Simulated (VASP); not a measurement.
# TaAs (Immm) in VASP: single point with r2SCAN

Aim: the single point of TaAs with r2SCAN.

All numbers are computed with VASP 6.6.1; they aren't measurements. Logs are shortened: lines on timing, memory, paths and dates and some standing lists are left out, and cuts for length are marked.

## Step 1: The cell of the first run

It takes space group Immm (No. 71, orthorhombic). Conventional cell: a = 3.649 Å, b = 3.760 Å, c = 5.239 Å, α = 90.00°, β = 90.00°, γ = 90.00°. Ta (site symmetry mmm) has 6 As at 2.62 Å within 3.5 Å. As (site symmetry mmm) has 6 Ta at 2.62 Å within 3.5 Å.

## Step 2: Single point, r2SCAN

Input file POSCAR:

```
TaAs
1.0
    0.0000000000      2.6585704843      2.6585704843
    2.6192812653      0.0392892190      2.6192812653
    2.6192812653      2.6192812653      0.0392892190
Ta As
1 1
Direct
    0.5000000000      0.5000000000      0.5000000000
    0.0000000000      0.0000000000      0.0000000000
```

Input file INCAR.step1:

```
SYSTEM = TaAs
PREC = Accurate
ENCUT = 520
ISMEAR = 0
SIGMA = 0.05
LREAL = .FALSE.
LASPH = .TRUE.
NELM = 100
NBANDS = 15
GGA = PE
ALGO = Normal
EDIFF = 1E-4
LWAVE = .TRUE.
LCHARG = .FALSE.
```

Input file INCAR.step2:

```
SYSTEM = TaAs
PREC = Accurate
ENCUT = 520
EDIFF = 1E-6
ISMEAR = 0
SIGMA = 0.05
LREAL = .FALSE.
LASPH = .TRUE.
NELM = 100
ALGO = Normal
ISIF = 2
LWAVE = .FALSE.
LCHARG = .FALSE.
METAGGA = R2SCAN
LMIXTAU = .TRUE.
NBANDS = 15
ISTART = 1
```

Input file KPOINTS:

```
Automatic mesh
0
G
  12 12 12
  0 0 0
```

Potentials or basis: VASP PAW PBE potentials, release 64 (Ta_pv, As).

On the command line:

```console
$ cat potpaw_PBE.64/Ta_pv/POTCAR potpaw_PBE.64/As/POTCAR > POTCAR
$ cp INCAR.step1 INCAR
$ mpirun -np 1 vasp_std > vasp.out
$ cp INCAR.step2 INCAR
$ mpirun -np 1 vasp_std > vasp.out
```

OUTCAR:

```text
SYSTEM = TaAs
   PREC = Accurate
   ENCUT = 520
   EDIFF = 1E-6
   ISMEAR = 0
   LREAL = .FALSE.
   LASPH = .TRUE.
   NELM = 100
   ISIF = 2
   METAGGA = R2SCAN
   ISTART = 1

 ion  position               nearest neighbor table
   1  0.500  0.500  0.500-   2 2.62   2 2.62   2 2.62   2 2.62   2 2.62   2 2.62
   2  0.000  0.000  0.000-   1 2.62   1 2.62   1 2.62   1 2.62   1 2.62   1 2.62

  LATTYP: Found a body centered orthorhombic cell.
 ALAT       =     3.6486597427
 B/A-ratio  =     1.0304568528
 C/A-ratio  =     1.4357498095

  Lattice vectors:

 A1 = (  -2.6192812653,   2.6192812653,   0.0392892190)
 A2 = (  -2.6192812653,  -2.6192812653,  -0.0392892190)
 A3 = (   2.6192812653,   0.0392892190,   2.6192812653)

Analysis of symmetry for initial positions (statically):
=====================================================================
 Subroutine PRICEL returns:
 Original cell was already a primitive cell.

 Routine SETGRP: Setting up the symmetry group for a
 body centered orthorhombic supercell.

 Subroutine GETGRP returns: Found  8 space group operations
 (whereof  8 operations were pure point group operations)
 out of a pool of  8 trial point group operations.

The static configuration has the point symmetry D_2h.

Analysis of symmetry for dynamics (positions and initial velocities):
=====================================================================
 Subroutine PRICEL returns:
 Original cell was already a primitive cell.

 Routine SETGRP: Setting up the symmetry group for a
 body centered orthorhombic supercell.

 Subroutine GETGRP returns: Found  8 space group operations
 (whereof  8 operations were pure point group operations)
 out of a pool of  8 trial point group operations.

The dynamic configuration has the point symmetry D_2h.

 Subroutine INISYM returns: Found  8 space group operations
 (whereof  8 operations are pure point group operations),
 and found     1 'primitive' translations

----------------------------------------------------------------------------------------

                                     Primitive cell

  volume of cell :      35.9318

  direct lattice vectors                    reciprocal lattice vectors
     0.000000000  2.658570484  2.658570484    -0.190892061  0.188070996  0.188070996
     2.619281265  0.039289219  2.619281265     0.190892061 -0.193799047  0.193799047
     2.619281265  2.619281265  0.039289219     0.190892061  0.193799047 -0.193799047

  length of vectors
     3.759786435  3.704431446  3.704431446     0.327385367  0.333999881  0.333999881

[... 92 lines left out ...]
   NUPDOWN=      -1.0000    fix difference up-down
   EMIN   =  10.00;   EMAX   =-10.00  energy-range for DOS
   EFERMI =   0.00;   METHOD = LEGACY
   ISMEAR =     0;   SIGMA  =   0.05  broadening in eV -4-tet -1-fermi 0-gaus
   EFERMI_NEDOS =   21; number of points for ismear=-14 and -15
   IALGO  =     38    algorithm
   IMIX   =      4    mixing-type and parameters
     AMIX     =   0.40;   BMIX     =  1.00
     AMIX_MAG =   1.60;   BMIX_MAG =  1.00
  volume/ion in A,a.u.               =      17.97       121.24
  Fermi-wavevector in a.u.,A,eV,Ry     =   1.250130  2.362404 21.263534  1.562826
  Thomas-Fermi vector in A             =   2.384139
   LORBIT       =      0    0 simple, 1 ext, 2 COOP (PROOUT), +10 PAW based schemes
   METAGGA = R2SCAN    functional components
   LHFCALC =     F    Hartree Fock is set to
   AEXX    =    0.0000 exact exchange contribution
   IVDW    =     0    specifies the selected vdW correction
   LEPSILON=     F    determine dielectric tensor
   LRPA    =     F    only Hartree local field effects (RPA)
 non-spin polarized calculation
 Gauss-broadening in eV      SIGMA  =   0.05
  energy-cutoff  :      520.00
  volume of cell :       35.93
 maximum number of plane-waves:       982
   NGX = 13   NGY = 13   NGZ = 13

 number of electron      16.0000001 magnetization

 Free energy of the ion-electron system (eV)
  ---------------------------------------------------
  ext. energy  EPLUGINS =         0.00000000
  ---------------------------------------------------
  free energy    TOTEN  =       -63.33894898 eV

  energy without entropy =      -63.33661166  energy(sigma->0) =      -63.33778032

 E-fermi :   7.3989     XC(G=0): -12.4765

 val. band max:        7.3954610960   @ k =   0.0833   0.0833   0.0000
 cond. band min:       7.4016965880   @ k =   0.2500  -0.0833   0.0833
 fundamental gap:      0.0062354920
 Fermi energy:         7.3988622985

 k-point     1 :       0.0000    0.0000    0.0000
  band No.  band energies     occupation
      1     -29.5256      2.00000
      2     -29.5177      2.00000
      3     -29.5070      2.00000
      4      -7.7024      2.00000
      5       5.5452      2.00000
      6       5.6767      2.00000
      7       5.8466      2.00000
      8       6.3896      2.00000
      9       6.3941      2.00000
     10       6.6003      2.00000
     11       6.7429      2.00000
     12       6.9080      2.00000
     13      11.9046      0.00000
     14      15.5456      0.00000
[... 401 lines left out ...]
      2     -29.5395      2.00000
      3     -29.5314      2.00000
      4      -6.2351      2.00000
      5       1.1668      2.00000
      6       3.0561      2.00000
      7       3.6863      2.00000
      8       5.9229      2.00000
      9       7.5672      0.00000
     10       8.5429      0.00000
     11      10.0174      0.00000
     12      11.6593      0.00000
     13      14.3118      0.00000
     14      16.1549      0.00000
     15      17.4355      0.00000

 [... further k-points ...]

------------------------ aborting loop because EDIFF is reached ----------------------------------------

  FORCE on cell =-STRESS in cart. coord.  units (eV):
  Direction    XX          YY          ZZ          XY          YZ          ZX
  --------------------------------------------------------------------------------------
  -------------------------------------------------------------------------------------
  Total        0.1222982      0.1114469      0.1114469      0.0000000     -0.1289778      0.0000000
  in kB        5.4532073      4.9693533      4.9693533      0.0000000     -5.7510472      0.0000000
  external PRESSURE =       5.1306379 kB  Pullay stress =       0.0000000 kB

 VOLUME and BASIS-vectors are now :
 -----------------------------------------------------------------------------
  energy-cutoff  :      520.00
  volume of cell :       35.93
      direct lattice vectors                 reciprocal lattice vectors
     0.000000000  2.658570484  2.658570484    -0.190892061  0.188070996  0.188070996
     2.619281265  0.039289219  2.619281265     0.190892061 -0.193799047  0.193799047
     2.619281265  2.619281265  0.039289219     0.190892061  0.193799047 -0.193799047

 POSITION                                       TOTAL-FORCE (eV/Angst)
 -----------------------------------------------------------------------------------
      2.61928      2.65857      2.65857        -0.000000     -0.000000     -0.000000
      0.00000      0.00000      0.00000         0.000000      0.000000      0.000000
 -----------------------------------------------------------------------------------
    total drift:                                0.000000      0.000000      0.000000

  FREE ENERGIE OF THE ION-ELECTRON SYSTEM (eV)
  ---------------------------------------------------
  free  energy   TOTEN  =       -63.3389489807 eV

  energy  without entropy=      -63.3366116580  energy(sigma->0) =      -63.33778032
```

OSZICAR.step1:

```text
N       E                     dE             d eps       ncg     rms          rms(c)
DAV:   1     0.873521825800E+02    0.87352E+02   -0.85614E+03  8400   0.103E+03
DAV:   2    -0.150714521506E+02   -0.10242E+03   -0.97593E+02 10640   0.262E+02
DAV:   3    -0.174159768956E+02   -0.23445E+01   -0.23268E+01 10290   0.352E+01
DAV:   4    -0.174280230906E+02   -0.12046E-01   -0.12030E-01 10073   0.281E+00
DAV:   5    -0.174281169179E+02   -0.93827E-04   -0.93825E-04 10367   0.236E-01    0.137E+01
DAV:   6    -0.164381617450E+02    0.98996E+00   -0.15343E+00  9667   0.107E+01    0.546E+00
DAV:   7    -0.164138881514E+02    0.24274E-01   -0.12992E-01 10227   0.264E+00    0.236E+00
DAV:   8    -0.164075892896E+02    0.62989E-02   -0.11672E-02  8939   0.677E-01    0.214E-01
DAV:   9    -0.164072872470E+02    0.30204E-03   -0.10889E-03  9800   0.252E-01    0.102E-01
DAV:  10    -0.164073000216E+02   -0.12775E-04   -0.17521E-04  8195   0.133E-01
   1 F= -.16407300E+02 E0= -.16406080E+02  d E =-.243920E-02
```

Wall time 6.7 min (1 thread of Intel Xeon Platinum 8488C (Sapphire Rapids), shared host); peak memory 0.29 GiB.

Results:

```
Free energy            : -63.3389 eV
Pressure               : 0.5 GPa
Band gap on the k mesh : zero (bands 8 and 9 overlap by 2.32 eV)
```

Stress tensor (GPa, compression positive):
```
 0.55  0.00  0.00
 0.00  0.50 -0.58
 0.00 -0.58  0.50
```

Levels at points of the mesh, in eV from the Fermi level:
```csv
k point,band 4,band 5,band 6,band 7,band 8,band 9,band 10,band 11,band 12,band 13
"(0.00, 0.00, 0.00)",-15.10,-1.85,-1.72,-1.55,-1.01,-1.00,-0.80,-0.66,-0.49,4.51
"(0.50, 0.00, 0.00)",-12.40,-8.39,-5.11,-4.92,0.74,0.97,1.46,3.24,6.52,6.80
"(0.00, 0.50, 0.00)",-12.29,-8.33,-5.27,-5.09,0.87,1.01,1.60,3.03,6.33,6.60
"(0.50, 0.50, 0.00)",-13.09,-5.96,-3.68,-2.81,-2.81,0.15,1.17,1.76,1.87,4.44
"(0.00, 0.50, 0.50)",-13.10,-5.96,-3.68,-3.03,-2.59,0.17,1.25,1.77,1.77,4.45
```

Caveat: the PAW data sets were made with another functional, which shifts forces and pressure a little; spin-orbit coupling is left out, which moves the levels of the heavy elements.
